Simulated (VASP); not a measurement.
# Be2Sn in VASP: further runs

The runs below take Be2Sn through single point, with PBE.

Program: VASP 6.6.1. These are calculated values, not measurements. Logs are shortened: lines on timing, memory, paths and dates and some standing lists are left out, and cuts for length are marked.

### Step 1. The cell of the first run

The cell holds a sheet with vacuum, 3 atoms: a = 3.170 Å, b = 3.170 Å, c = 27.593 Å, α = 90.00°, β = 90.00°, γ = 120.00°.

The cell was generated, and may not be a known phase.

### Step 2. Single point, PBE

The input, INCAR:

```
PREC = Accurate ; ENCUT = 520
EDIFF = 1E-6 ; ISMEAR = 0
SIGMA = 0.1 ; LREAL = F
LASPH = T ; NELM = 120
ALGO = Normal ; ISIF = 2
LWAVE = F ; LCHARG = F
LDIPOL = T ; IDIPOL = 3
DIPOL = 0.5 0.5 0.287 ; GGA = PE
NBANDS = 16 ; GGA_COMPAT = F
NELMDL = -8
```

The input, KPOINTS:

```
regular mesh
0
Gamma
  18 18 1
```

The input, POSCAR:

```
Be2Sn
1.0
    3.1699617224     -0.0000002603      0.0000000000
   -1.5849806358      2.7452675108      0.0000000000
    0.0000000000      0.0000000000     27.5933574400
Be Sn
2 1
Direct
    0.0000000000      0.0000000000      0.2374498072
    0.6666666667      0.3333333333      0.2764144176
    0.0000000000      0.0000000000      0.3470063080
```

Potentials or basis: VASP PAW PBE potentials, release 64 (Be, Sn_d).

On the command line:

```console
> cat potpaw_PBE.64/Be/POTCAR potpaw_PBE.64/Sn_d/POTCAR > POTCAR
> mpirun -np 1 vasp_std > vasp.out
```

OUTCAR:

```text
PREC = Accurate
   ENCUT = 520
   EDIFF = 1E-6
   ISMEAR = 0
   LREAL = F
   LASPH = T
   NELM = 120
   ISIF = 2
   GGA = PE
   NELMDL = -8

 ion  position               nearest neighbor table
   1  0.000  0.000  0.237-   2 2.12   2 2.12   2 2.12   3 3.02
   2  0.667  0.333  0.276-   1 2.12   1 2.12   1 2.12   3 2.67   3 2.67   3 2.67
   3  0.000  0.000  0.347-   2 2.67   2 2.67   2 2.67   1 3.02

  LATTYP: Found a hexagonal cell.
 ALAT       =     3.1699617224
 C/A-ratio  =     8.7046342689

  Lattice vectors:

 A1 = (   3.1699617224,  -0.0000002603,   0.0000000000)
 A2 = (  -1.5849806358,   2.7452675108,   0.0000000000)
 A3 = (   0.0000000000,   0.0000000000,  27.5933574400)

Analysis of symmetry for initial positions (statically):
=====================================================================
 Subroutine PRICEL returns:
 Original cell was already a primitive cell.

 Routine SETGRP: Setting up the symmetry group for a
 hexagonal supercell.

 Subroutine GETGRP returns: Found  6 space group operations
 (whereof  6 operations were pure point group operations)
 out of a pool of 24 trial point group operations.

The static configuration has the point symmetry C_3v.

Analysis of symmetry for dynamics (positions and initial velocities):
=====================================================================
 Subroutine PRICEL returns:
 Original cell was already a primitive cell.

 Routine SETGRP: Setting up the symmetry group for a
 hexagonal supercell.

 Subroutine GETGRP returns: Found  6 space group operations
 (whereof  6 operations were pure point group operations)
 out of a pool of 24 trial point group operations.

The dynamic configuration has the point symmetry C_3v.

 Subroutine INISYM returns: Found  6 space group operations
 (whereof  6 operations are pure point group operations),
 and found     1 'primitive' translations

----------------------------------------------------------------------------------------

                                     Primitive cell

  volume of cell :     240.1282

  direct lattice vectors                    reciprocal lattice vectors
     3.169961722 -0.000000260  0.000000000     0.315461237  0.182131596  0.000000000
    -1.584980636  2.745267511  0.000000000     0.000000030  0.364263243  0.000000000
     0.000000000  0.000000000 27.593357440     0.000000000  0.000000000  0.036240606

  length of vectors
     3.169961722  3.169961722 27.593357440     0.364263243  0.364263243  0.036240606

  position of ions in fractional coordinates (direct lattice)
     0.000000000  0.000000000  0.237449807
     0.666666667  0.333333333  0.276414418
     0.000000000  0.000000000  0.347006308

  ion indices of the primitive-cell ions
   primitive index   ion index
                 1           1
                 2           2
                 3           3

----------------------------------------------------------------------------------------

 KPOINTS: regular mesh

Automatic generation of k-mesh.
 Grid dimensions read from file:
 generate k-points for:   18   18    1

 Generating k-lattice:

  Cartesian coordinates                     Fractional coordinates (reciprocal lattice)
     0.017525624  0.010118422  0.000000000     0.055555556  0.000000000  0.000000000
     0.000000002  0.020236847  0.000000000     0.000000000  0.055555556  0.000000000
     0.000000000  0.000000000  0.036240606     0.000000000  0.000000000  1.000000000

  Length of vectors
     0.020236847  0.020236847  0.036240606

  Shift w.r.t. Gamma in fractional coordinates (k-lattice)
     0.000000000  0.000000000  0.000000000

 Subroutine IBZKPT returns following result:
 ===========================================

 Found     37 irreducible k-points:

 Following reciprocal coordinates:
            Coordinates               Weight
  0.000000  0.000000  0.000000      1.000000
  0.055556  0.000000  0.000000      6.000000
  0.111111  0.000000  0.000000      6.000000
  0.166667  0.000000  0.000000      6.000000
  0.222222  0.000000  0.000000      6.000000
  0.277778  0.000000  0.000000      6.000000
[... 16 lines left out ...]
  0.333333  0.111111  0.000000     12.000000
  0.388889  0.111111  0.000000     12.000000
 [... further k-points ...]
   k-points           NKPTS =     37   k-points in BZ     NKDIM =     37   number of bands    NBANDS=     16
   number of dos      NEDOS =    301   number of ions     NIONS =      3
   total plane-waves  NPLWV = 120960
   dimension x,y,z NGX =    24 NGY =   24 NGZ =  210
   dimension x,y,z NGXF=    48 NGYF=   48 NGZF=  420
   ions per type =               2   1
   NGX,Y,Z   is equivalent  to a cutoff of  12.59, 12.59, 12.65 a.u.
   NGXF,Y,Z  is equivalent  to a cutoff of  25.17, 25.17, 25.30 a.u.
 SYSTEM =  unknown system
   PREC   = accura    normal or accurate (medium, high low for compatibility)
   ISTART =      0    job   : 0-new  1-cont  2-samecut
   ICHARG =      2    charge: 1-file 2-atom 10-const
   ISPIN  =      1    spin polarized calculation?
   LNONCOLLINEAR =      F non collinear calculations
   LSORBIT =      F    spin-orbit coupling
   LASPH  =      T    aspherical Exc in radial PAW
   ENCUT  =  520.0 eV  38.22 Ry    6.18 a.u.   5.89  5.89 51.31*2*pi/ulx,y,z
   NELM   =    120;   NELMIN=  2; NELMDL= -8     # of ELM steps
   EDIFF  = 0.1E-05   stopping-criterion for ELM
   LREAL  =      F    real-space projection
   EDIFFG = 0.1E-04   stopping-criterion for IOM
   NSW    =      0    number of steps for IOM
   IBRION =     -1    ionic relax: 0-MD 1-quasi-New 2-CG
   NFREE  =      0    steps in history (QN), initial steepest desc. (CG)
   ISIF   =      2    stress and relaxation
   ISYM   =      2    0-nonsym 1-usesym 2-fastsym
   POTIM  = 0.5000    time-step for ionic-motion
   TEBEG  =    0.0;   TEEND  =   0.0 temperature during run
   PSTRESS=    0.0 pullay stress
   NELECT =      18.0000    total number of electrons
   NUPDOWN=      -1.0000    fix difference up-down
   EMIN   =  10.00;   EMAX   =-10.00  energy-range for DOS
   EFERMI =   0.00;   METHOD = LEGACY
   ISMEAR =     0;   SIGMA  =   0.10  broadening in eV -4-tet -1-fermi 0-gaus
   EFERMI_NEDOS =   21; number of points for ismear=-14 and -15
   IALGO  =     38    algorithm
   IMIX   =      4    mixing-type and parameters
     AMIX     =   0.40;   BMIX     =  1.00
     AMIX_MAG =   1.60;   BMIX_MAG =  1.00
  volume/ion in A,a.u.               =      80.04       540.16
  Fermi-wavevector in a.u.,A,eV,Ry     =   0.690268  1.304418  6.482772  0.476470
  Thomas-Fermi vector in A             =   1.771589
   LORBIT       =      0    0 simple, 1 ext, 2 COOP (PROOUT), +10 PAW based schemes
   GGA     = PE    functional components
   LHFCALC =     F    Hartree Fock is set to
   AEXX    =    0.0000 exact exchange contribution
   IVDW    =     0    specifies the selected vdW correction
   LEPSILON=     F    determine dielectric tensor
   LRPA    =     F    only Hartree local field effects (RPA)
 non-spin polarized calculation
 Gauss-broadening in eV      SIGMA  =   0.10
  energy-cutoff  :      520.00
  volume of cell :      240.13
 maximum number of plane-waves:      6512
 NGX is ok and might be reduce to    24

 dipolmoment           0.000000      0.000000     -0.060102 electrons x Angstroem

 number of electron      18.0000002 magnetization

 dipolmoment           0.000000      0.000000      0.029631 electrons x Angstroem

 Free energy of the ion-electron system (eV)
  ---------------------------------------------------
  ext. energy  EPLUGINS =         0.00000000
  ---------------------------------------------------
  free energy    TOTEN  =        -8.61202261 eV

  energy without entropy =       -8.60889021  energy(sigma->0) =       -8.61045641

 E-fermi :  -1.5949     XC(G=0):  -2.5672

 val. band max:       -1.6230245141   @ k =   0.3333   0.2778   0.0000
 cond. band min:      -1.5083459612   @ k =   0.2778   0.1667   0.0000
 fundamental gap:      0.1146785530
 Fermi energy:        -1.5948876131

 k-point     1 :       0.0000    0.0000    0.0000
  band No.  band energies     occupation
      1     -23.0344      2.00000
      2     -23.0344      2.00000
      3     -23.0171      2.00000
      4     -22.8527      2.00000
      5     -22.8527      2.00000
      6     -12.3711      2.00000
[... 8 lines left out ...]
     15       3.3065      0.00000
     16       3.3065      0.00000

 k-point     2 :       0.0556    0.0000    0.0000
  band No.  band energies     occupation
      1     -23.0362      2.00000
      2     -23.0271      2.00000
      3     -23.0119      2.00000
      4     -22.8569      2.00000
      5     -22.8536      2.00000
      6     -12.3091      2.00000
[... 8 lines left out ...]
     15       3.1254      0.00000
     16       3.2628      0.00000

 k-point     3 :       0.1111    0.0000    0.0000
  band No.  band energies     occupation
      1     -23.0435      2.00000
      2     -23.0062      2.00000
      3     -22.9952      2.00000
      4     -22.8689      2.00000
      5     -22.8563      2.00000
      6     -12.1230      2.00000
[... 8 lines left out ...]
     15       3.1498      0.00000
     16       3.4352      0.00000

 k-point     4 :       0.1667    0.0000    0.0000
  band No.  band energies     occupation
      1     -23.0558      2.00000
      2     -22.9739      2.00000
      3     -22.9686      2.00000
      4     -22.8872      2.00000
      5     -22.8604      2.00000
      6     -11.8120      2.00000
[... 8 lines left out ...]
     15       3.4170      0.00000
     16       3.6225      0.00000

 k-point     5 :       0.2222    0.0000    0.0000
  band No.  band energies     occupation
      1     -23.0713      2.00000
      2     -22.9362      2.00000
      3     -22.9341      2.00000
      4     -22.9093      2.00000
      5     -22.8653      2.00000
      6     -11.3755      2.00000
[... 8 lines left out ...]
     15       3.1882      0.00000
     16       3.8752      0.00000

 k-point     6 :       0.2778    0.0000    0.0000
  band No.  band energies     occupation
      1     -23.0879      2.00000
      2     -22.9333      2.00000
      3     -22.9014      2.00000
      4     -22.8921      2.00000
      5     -22.8700      2.00000
      6     -10.8141      2.00000
[... 8 lines left out ...]
     15       3.7233      0.00000
     16       4.3662      0.00000
[... 267 lines left out ...]
 k-point    21 :       0.2222    0.1111    0.0000
  band No.  band energies     occupation
      1     -23.0639      2.00000
      2     -22.9440      2.00000
      3     -22.9349      2.00000
      4     -22.8778      2.00000
      5     -22.8549      2.00000
      6     -10.6275      2.00000
[... 8 lines left out ...]
     15       3.6834      0.00000
     16       3.9120      0.00000

 k-point    22 :       0.2778    0.1111    0.0000
  band No.  band energies     occupation
      1     -23.0762      2.00000
      2     -22.9544      2.00000
      3     -22.9066      2.00000
      4     -22.8837      2.00000
      5     -22.8269      2.00000
      6      -9.9470      2.00000
[... 8 lines left out ...]
     15       4.0628      0.00000
     16       4.4583      0.00000

 k-point    23 :       0.3333    0.1111    0.0000
  band No.  band energies     occupation
      1     -23.0867      2.00000
      2     -22.9695      2.00000
      3     -22.8900      2.00000
      4     -22.8694      2.00000
      5     -22.8096      2.00000
      6      -9.1607      2.00000
[... 8 lines left out ...]
     15       4.6774      0.00000
     16       5.1173      0.00000

 k-point    24 :       0.3889    0.1111    0.0000
  band No.  band energies     occupation
      1     -23.0937      2.00000
      2     -22.9793      2.00000
      3     -22.8931      2.00000
      4     -22.8399      2.00000
      5     -22.8044      2.00000
      6      -8.3216      2.00000
[... 8 lines left out ...]
     15       5.2154      0.00000
     16       5.7021      0.00000

 [... further k-points ...]

------------------------ aborting loop because EDIFF is reached ----------------------------------------

 vacuum level on the upper side and lower side of the slab       (xc-potential included)         0.295        -0.310

  FORCE on cell =-STRESS in cart. coord.  units (eV):
  Direction    XX          YY          ZZ          XY          YZ          ZX
  --------------------------------------------------------------------------------------
  -------------------------------------------------------------------------------------
  Total        0.3390791      0.3390791     -0.2756898     -0.0000000     -0.0000000      0.0000000
  in kB        2.2623945      2.2623945     -1.8394503     -0.0000000     -0.0000000      0.0000000
  external PRESSURE =       0.8951129 kB  Pullay stress =       0.0000000 kB

 VOLUME and BASIS-vectors are now :
 -----------------------------------------------------------------------------
  energy-cutoff  :      520.00
  volume of cell :      240.13
      direct lattice vectors                 reciprocal lattice vectors
     3.169961722 -0.000000260  0.000000000     0.315461237  0.182131596  0.000000000
    -1.584980636  2.745267511  0.000000000     0.000000030  0.364263243  0.000000000
     0.000000000  0.000000000 27.593357440     0.000000000  0.000000000  0.036240606

 POSITION                                       TOTAL-FORCE (eV/Angst)
 -----------------------------------------------------------------------------------
      0.00000      0.00000      6.55204         0.000000      0.000000     -0.073107
      1.58498      0.91509      7.62720        -0.000000      0.000000      0.248509
      0.00000      0.00000      9.57507         0.000000      0.000000     -0.175403
 -----------------------------------------------------------------------------------
    total drift:                                0.000000      0.000000      0.000400

  FREE ENERGIE OF THE ION-ELECTRON SYSTEM (eV)
  ---------------------------------------------------
  free  energy   TOTEN  =        -8.6120226098 eV

  energy  without entropy=       -8.6088902131  energy(sigma->0) =       -8.61045641

 vacuum level on the upper side and lower side of the slab         2.394         1.778
```

It took 3 min on 1 thread of Intel Xeon 8481C, shared host; peak memory 0.41 GiB.

Results:

| Quantity | Value |
| --- | --- |
| Free energy | -8.6120 eV |
| Largest force | 0.249 eV/Å |
| Band gap on the k mesh | zero (bands 9 and 10 overlap by 2.45 eV) |

Forces on the atoms (eV/Å):
```
Be   0.000  0.000 -0.073
Be   0.000  0.000  0.249
Sn   0.000  0.000 -0.175
```

Levels at points of the mesh, in eV from the Fermi level:
| k point | band 7 | band 8 | band 9 | band 10 | band 11 | band 12 |
| --- | --- | --- | --- | --- | --- | --- |
| (0.00, 0.00, 0.00) | -6.61 | -3.16 | 0.43 | 3.15 | 3.55 | 3.81 |
| (0.50, 0.00, 0.00) | -4.87 | -2.63 | -2.52 | 1.07 | 1.93 | 2.80 |

Caveat: spin-orbit coupling is left out, which moves the levels of the heavy elements.

### Step 3. Single point, PBE

This run uses another cell than the first one.

The input, INCAR:

```
  PREC = Accurate
  ENCUT = 520
  EDIFF = 1E-6
  ISMEAR = 0
  SIGMA = 0.1
  LREAL = F
  LASPH = T
  NELM = 120
  ALGO = Normal
  ISIF = 2
  LWAVE = F
  LCHARG = F
  LDIPOL = T
  IDIPOL = 3
  DIPOL = 0.5 0.5 0.265
  GGA = PE
  NBANDS = 16
  GGA_COMPAT = F
  NELMDL = -8
```

The input, KPOINTS:

```
Automatic mesh
0
Gamma
  18 18 1
```

The input, POSCAR:

```
Be2Sn
1.0
    3.2017932390     -0.0000002629      0.0000000000
   -1.6008963918      2.7728344141      0.0000000000
    0.0000000000      0.0000000000     29.8460633729
Be Sn
2 1
Direct
    0.0000000000      0.0000000000      0.2200977663
    0.6666666667      0.3333333333      0.2562883744
    0.0000000000      0.0000000000      0.3195080456
```

Potentials or basis: VASP PAW PBE potentials, release 64 (Be, Sn_d).

On the command line:

```console
> cat potpaw_PBE.64/Be/POTCAR potpaw_PBE.64/Sn_d/POTCAR > POTCAR
> mpirun -np 1 vasp_std > vasp.out
```

Wall time 4.1 min (1 thread of Intel Xeon (Emerald Rapids), shared host); peak memory 0.43 GiB.

The run converged. Its results:

```
Free energy            : -8.6211 eV
Largest force          : 0.007 eV/Å
Band gap on the k mesh : zero (bands 9 and 10 overlap by 2.61 eV)
```

Forces on the atoms (eV/Å):
```
Be   0.000  0.000 -0.007
Be   0.000  0.000  0.002
Sn   0.000  0.000  0.005
```

Levels at points of the mesh, in eV from the Fermi level:
```csv
k point,band 6,band 7,band 8,band 9,band 10,band 11,band 12,band 13
"(0.00, 0.00, 0.00)",-10.69,-6.44,-2.97,0.64,3.30,3.66,3.89,4.48
"(0.50, 0.00, 0.00)",-6.43,-4.85,-2.55,-2.38,1.12,1.78,2.95,4.34
```

Caveat: spin-orbit coupling is left out, which moves the levels of the heavy elements.

The gap in the log of VASP goes by the Fermi energy; the results here count the filled bands.